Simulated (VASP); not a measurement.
# Al16NiO24 (a cell with a defect) in VASP: notebook

Runs on Al16NiO24 (a cell with a defect). Level: PBE. Tasks: single point.

Everything below comes from runs of VASP 6.6.1. Logs are shortened: lines on timing, memory, paths and dates and some standing lists are left out, and cuts for length are marked.

## Step 1: The cell of the first run

The cell holds a defect, 41 atoms: a = 5.181 Å, b = 10.361 Å, c = 10.361 Å, α = 55.29°, β = 55.29°, γ = 55.29°.

## Step 2: Single point, PBE, collinear spin, ferromagnetic start

INCAR reads:

```
SYSTEM = Al16NiO24
  PREC = Accurate
  ENCUT = 520
  EDIFF = 1E-6
  ISMEAR = -1
  SIGMA = 0.01
  LREAL = Auto
  LASPH = .True.
  NELM = 200
  ALGO = Normal
  ISIF = 2
  LWAVE = .False.
  LCHARG = .True.
  ISPIN = 2
  MAGMOM = 0 0 0 0 0 0 0 0 0 0 0 0 0 0 0 0 0 0.04 0.04 0.04 0.04 0 0 0 0 0 0 0 0 0 0 0 0 0 0 0 0 0 0 0 0.91
  LORBIT = 11
  NUPDOWN = 1.0
  LMAXMIX = 4
  GGA = PE
  LELF = .True.
  LVHAR = .True.
  NELECT = 201.0
  NBANDS = 131
  GGA_COMPAT = .False.
```

KPOINTS reads:

```
Automatic mesh
0
Gamma
  1 1 1
  0 0 0
```

POSCAR reads:

```
Al16NiO24
1.0
    2.4039417600      1.3879164200      4.3742070900
   -4.8078835200      2.7758328500      8.7484141900
    0.0000000000     -5.5516656900      8.7484141900
Al O Ni
16 24 1
Direct
    0.6630505529      0.3350479018      0.3356442846
    0.8517372806      0.4372190027      0.4316082201
    0.1496993123      0.0622579442      0.0686039842
    0.3372020667      0.1629178472      0.1668993047
    0.6493208150      0.3241656128      0.8236996587
    0.8575267441      0.4347999232      0.9203021780
    0.1444775995      0.0660234173      0.5793636010
    0.3510385145      0.1754156833      0.6772920515
    0.6433207558      0.8206919873      0.3251907325
    0.8503532139      0.9175278976      0.4306141550
    0.1490070186      0.5832625412      0.0695851588
    0.3574271770      0.6790530643      0.1757480563
    0.6476001636      0.8257432418      0.8210674568
    0.8533302822      0.9271292782      0.9232207555
    0.1478221988      0.5732247335      0.5768367545
    0.3535597199      0.6744486295      0.6793000183
    0.4290990463      0.0086311943      0.3884592147
    0.9374458446      0.1254647182      0.2772857604
    0.0604248235      0.3752958794      0.2232335744
    0.7545878718      0.2024976604      0.0311419916
    0.2489792690      0.2946747181      0.4672797078
    0.5721882234      0.4921089261      0.1118623285
    0.4484640507      0.0233641576      0.8739914604
    0.9439239836      0.1294225602      0.7716822736
    0.0574458280      0.3707704337      0.7282350994
    0.7537903030      0.2167575616      0.5350024303
    0.2458072237      0.2830149432      0.9662715883
    0.5530842665      0.4766440687      0.6262692380
    0.4524344168      0.5287644644      0.3794651087
    0.9529682867      0.6291265584      0.2726863131
    0.0477305856      0.8706290304      0.2279422770
    0.7502850473      0.7207814362      0.0342217264
    0.2498993800      0.7796204625      0.4659944781
    0.5474000274      0.9704476944      0.1215070547
    0.4481508534      0.5212878501      0.8821132789
    0.9471851130      0.6308338295      0.7724630547
    0.0543779923      0.8693571998      0.7277845795
    0.7522802018      0.7111380815      0.5374649425
    0.2485231871      0.7889815112      0.9629452793
    0.5533707643      0.9784531724      0.6186139324
    0.5032579307      0.2545015848      0.2435591567
```

Potentials or basis: VASP PAW PBE potentials, release 64 (Al, O, Ni).

Started as:

```
$ cat potpaw_PBE.64/Al/POTCAR potpaw_PBE.64/O/POTCAR potpaw_PBE.64/Ni/POTCAR > POTCAR
$ mpirun -np 1 vasp_gam > vasp.out
```

OUTCAR:

```text
SYSTEM = Al16NiO24
   PREC = Accurate
   ENCUT = 520
   EDIFF = 1E-6
   ISMEAR = -1
   LREAL = Auto
   LASPH = .True.
   NELM = 200
   ISIF = 2
   ISPIN = 2
   LORBIT = 11
   NUPDOWN = 1.0
   GGA = PE
   NELECT = 201.0

 ion  position               nearest neighbor table
   1  0.663  0.335  0.336-  29 1.85  19 1.86  26 1.89  21 1.92  18 2.03  22 2.08  41 2.21   2 2.56
                             8 2.78  12 2.79   4 2.82   2 3.34
   2  0.852  0.437  0.432-  28 1.81  21 1.83  30 1.85  29 1.98  19 2.09  26 2.13   1 2.56  15 2.80
                            41 2.86  11 2.89   7 2.96   9 3.11   5 3.18   1 3.34
   3  0.150  0.062  0.069-  23 1.81  20 1.82  31 1.85  34 1.98  18 2.10  27 2.13   4 2.56  14 2.80
                            41 2.84  10 2.89   6 2.97  12 3.10   8 3.17   4 3.34
   4  0.337  0.163  0.167-  34 1.84  18 1.86  27 1.90  20 1.93  19 2.04  17 2.06  41 2.20   3 2.56
                             9 2.78   5 2.80   1 2.82   3 3.34
   5  0.649  0.324  0.824-  24 1.87  28 1.87  27 1.87  35 1.97  25 1.98  20 1.99   6 2.72   4 2.80
                            16 2.80   8 2.81   2 3.18   6 3.23  14 3.25
   6  0.858  0.435  0.920-  27 1.84  36 1.85  22 1.87  35 1.96  25 1.96  20 2.24   5 2.72  15 2.74
                            41 2.80  11 2.84   3 2.97  13 3.19   5 3.23
   7  0.144  0.066  0.579-  26 1.84  37 1.85  17 1.86  24 1.96  40 1.96  21 2.21   8 2.72  14 2.75
                            10 2.83  41 2.90   2 2.96  16 3.19   8 3.24
   8  0.351  0.175  0.677-  25 1.87  23 1.87  26 1.87  40 1.97  24 1.97  21 2.01   7 2.72   1 2.78
                            13 2.80   5 2.81   3 3.17   7 3.24  15 3.26
   9  0.643  0.821  0.325-  33 1.83  30 1.85  17 1.90  34 1.92  31 1.98  38 2.07  10 2.68   4 2.78
                            16 2.83  12 2.85   2 3.11  10 3.24  14 3.27
  10  0.850  0.918  0.431-  33 1.83  40 1.86  18 1.94  31 1.96  38 1.99  17 2.03   9 2.68  15 2.76
                             7 2.83  41 2.88   3 2.89  13 3.21   9 3.24
  11  0.149  0.583  0.070-  32 1.83  35 1.86  19 1.94  30 1.96  39 1.99  22 2.04  12 2.68  14 2.76
                            41 2.81   6 2.84   2 2.89  16 3.21  12 3.24
  12  0.357  0.679  0.176-  32 1.83  31 1.85  22 1.90  29 1.92  30 1.98  39 2.07  11 2.68   1 2.79
                            13 2.83   9 2.85   3 3.10  11 3.24  15 3.27
  13  0.648  0.826  0.821-  39 1.84  36 1.85  40 1.91  23 1.95  37 1.96  32 2.07  14 2.68   8 2.80
[... 29 lines left out ...]
  39  0.249  0.789  0.963-  14 1.83  13 1.84  11 1.99  12 2.07
  40  0.553  0.978  0.619-  10 1.86  13 1.91   7 1.96   8 1.97
  41  0.503  0.255  0.244-  19 1.96  18 1.98  20 2.03  21 2.07  22 2.16   4 2.20   1 2.21  17 2.23
                             6 2.80  11 2.81   3 2.84   2 2.86  10 2.88   7 2.90

  LATTYP: Found a base centered monoclinic cell.
 ALAT       =    14.1357249055
 B/A-ratio  =     0.6802457681
 C/A-ratio  =     0.3664920511
 COS(beta)  =    -0.1016821385

  Lattice vectors:

 A1 = (   7.2118252800,  -1.3879164300,  -4.3742071000)
 A2 = (   2.4039417600,   6.9395821100,  -4.3742071000)
 A3 = (   2.4039417600,   1.3879164200,   4.3742070900)

Analysis of symmetry for initial positions (statically):
=====================================================================
 Subroutine PRICEL returns:
 Original cell was already a primitive cell.

 Routine SETGRP: Setting up the symmetry group for a
[... 248 lines left out ...]
      2     -11.9819      1.00000
      3     -11.9347      1.00000
      4     -11.7334      1.00000
      5     -11.7240      1.00000
      6     -11.6535      1.00000
[... 104 lines left out ...]
    111      15.5942      0.00000
    112      15.6990      0.00000
 Fermi energy:        10.6304716901

 spin component 2

 k-point     1 :       0.0000    0.0000    0.0000
  band No.  band energies     occupation
      1     -12.9201      1.00000
      2     -11.9625      1.00000
      3     -11.9100      1.00000
      4     -11.7238      1.00000
      5     -11.7153      1.00000
      6     -11.6458      1.00000
[... 104 lines left out ...]
    111      15.5970      0.00000
    112      15.7096      0.00000
 [bands above 112 left out]

------------------------ aborting loop because EDIFF is reached ----------------------------------------

  FORCE on cell =-STRESS in cart. coord.  units (eV):
  Direction    XX          YY          ZZ          XY          YZ          ZX
  --------------------------------------------------------------------------------------
  -------------------------------------------------------------------------------------
  Total        1.2738968      7.8998155      8.1875327     -6.6264320      2.6468503     -4.4848160
  in kB        5.8270267     36.1351358     37.4512044    -30.3104572     12.1071554    -20.5143317
  external PRESSURE =      26.4711223 kB  Pullay stress =       0.0000000 kB

 VOLUME and BASIS-vectors are now :
 -----------------------------------------------------------------------------
  energy-cutoff  :      520.00
  volume of cell :      350.27
      direct lattice vectors                 reciprocal lattice vectors
     2.403941760  1.387916420  4.374207090     0.207991728  0.120084080  0.076204287
    -4.807883520  2.775832850  8.748414190    -0.103995864  0.060042040  0.038102144
     0.000000000 -5.551665690  8.748414190    -0.000000000 -0.120084080  0.038102144

 POSITION                                       TOTAL-FORCE (eV/Angst)
 -----------------------------------------------------------------------------------
     -0.01694     -0.01309      8.76781        -0.001065      0.005581      0.019822
     -0.05457     -0.00036     11.32654        -0.006286     -0.008199      0.011140
      0.06054     -0.00028      1.79965         0.005684      0.010524     -0.014898
      0.02732     -0.00633      4.36037         0.002793     -0.007738     -0.018926
      0.00238     -2.77187     12.88226        -0.005702      0.006741     -0.006052
     -0.02902     -2.71210     15.60599        -0.007058      0.003474      0.014204
[... 33 lines left out ...]
     -3.37402      0.04972     16.39236         0.000074      0.002661     -0.000203
     -0.01381      0.05277      6.55860         0.002991      0.003196      0.005967
 -----------------------------------------------------------------------------------
    total drift:                                0.000542     -0.003349      0.008079

  FREE ENERGIE OF THE ION-ELECTRON SYSTEM (eV)
  ---------------------------------------------------
  free  energy   TOTEN  =      -305.7731977684 eV

  energy  without entropy=     -305.7731977682  energy(sigma->0) =     -305.77319777

 total charge

# of ion       s       p       d       tot
------------------------------------------
    1        0.319   0.410   0.000   0.729
    2        0.314   0.390   0.000   0.704
    3        0.314   0.391   0.000   0.705
    4        0.320   0.409   0.000   0.729
    5        0.304   0.382   0.000   0.687
    6        0.308   0.385   0.000   0.693
[... 33 lines left out ...]
   40        1.542   3.629   0.000   5.171
   41        0.399   0.515   8.721   9.634
--------------------------------------------------
tot         42.362  93.952   8.721 145.034

 magnetization (x)

# of ion       s       p       d       tot
------------------------------------------
    1       -0.001  -0.000   0.000  -0.001
    2       -0.000  -0.000   0.000  -0.000
    3       -0.000  -0.000   0.000  -0.000
    4       -0.001  -0.001   0.000  -0.002
    5        0.000   0.000   0.000   0.001
    6       -0.000  -0.000   0.000  -0.000
[... 33 lines left out ...]
   40       -0.000  -0.000   0.000  -0.000
   41       -0.001  -0.000   0.841   0.840
--------------------------------------------------
tot          0.009   0.130   0.841   0.981
```

stdout:

```text
POSCAR found type information on POSCAR AlO Ni
 POSCAR found :  3 types and      41 ions
 scaLAPACK will be used
 LDA part: xc-table for (Slater+PW92), standard interpolation
 POSCAR, INCAR and KPOINTS ok, starting setup
 FFT: planning ... GRIDC
 FFT: planning ... GRID_SOFT
 FFT: planning ... GRID
 WAVECAR not read
 entering main loop
 the old and the new charge density differ
 old charge density:   202.00000 new  201.00000
    0.389E+01
```

Wall time 12 min (1 thread of Intel Xeon 8481C, shared host); peak memory 0.75 GiB.

What came out:

```yaml
Free_energy: -305.7732 eV
Largest_force: 0.021 eV/Å
Net_moment: 1.00 μB per cell
Site_moments: Al -0.00, +0.00 (each value once); O -0.00, +0.04, +0.03, +0.00 (each value once); Ni +0.84 μB
Valence_electrons_inside_the_program's_atomic_spheres: Al 0.73, 0.70, 0.69 (each value once); O 5.15, 5.14, 5.20, 5.17, 5.18, 5.19 (each value once); Ni 9.63
```

Forces in eV/Å, atoms in the order of the input:
```
Al  -0.001  0.006  0.020
Al  -0.006 -0.008  0.011
Al   0.006  0.011 -0.015
Al   0.003 -0.008 -0.019
Al  -0.006  0.007 -0.006
Al  -0.007  0.003  0.014
Al   0.004 -0.001 -0.014
Al   0.005 -0.008  0.009
Al  -0.002  0.002 -0.010
Al   0.001 -0.003  0.011
Al  -0.004  0.005 -0.010
Al   0.005 -0.002  0.014
Al   0.007 -0.005 -0.004
Al   0.001  0.002  0.005
Al   0.003 -0.003 -0.003
Al  -0.005  0.002  0.007
O   -0.001 -0.008 -0.007
O    0.010 -0.003  0.005
O   -0.012  0.002 -0.005
O    0.000  0.006  0.001
O   -0.003 -0.008 -0.007
O    0.002  0.006  0.005
O   -0.005  0.006 -0.001
O    0.000 -0.001 -0.003
O   -0.002  0.000  0.003
O    0.005  0.011  0.011
O    0.000 -0.010 -0.006
O    0.005 -0.003 -0.001
O    0.001  0.002 -0.006
O    0.001 -0.001 -0.003
O   -0.005  0.000 -0.002
O    0.006 -0.004  0.000
O    0.002  0.009  0.006
O    0.000 -0.004  0.005
O    0.001 -0.005 -0.001
O   -0.007 -0.002 -0.001
O    0.006  0.004  0.001
O   -0.008 -0.009 -0.006
O   -0.004  0.007 -0.003
O    0.000  0.003  0.000
Ni   0.003  0.003  0.006
```

Caveat: the k points lie up to 1.22 Å⁻¹ apart, too coarse for converged energies, forces and pressures; the cell carries a net charge on a neutralising background, which shifts energy and pressure; the cell is charged against a uniform background, so pressure and absolute levels hang on convention; the total moment is fixed, so each spin has its own Fermi level and the state may be an excited one.

(Part 1 of 2 ends here.)
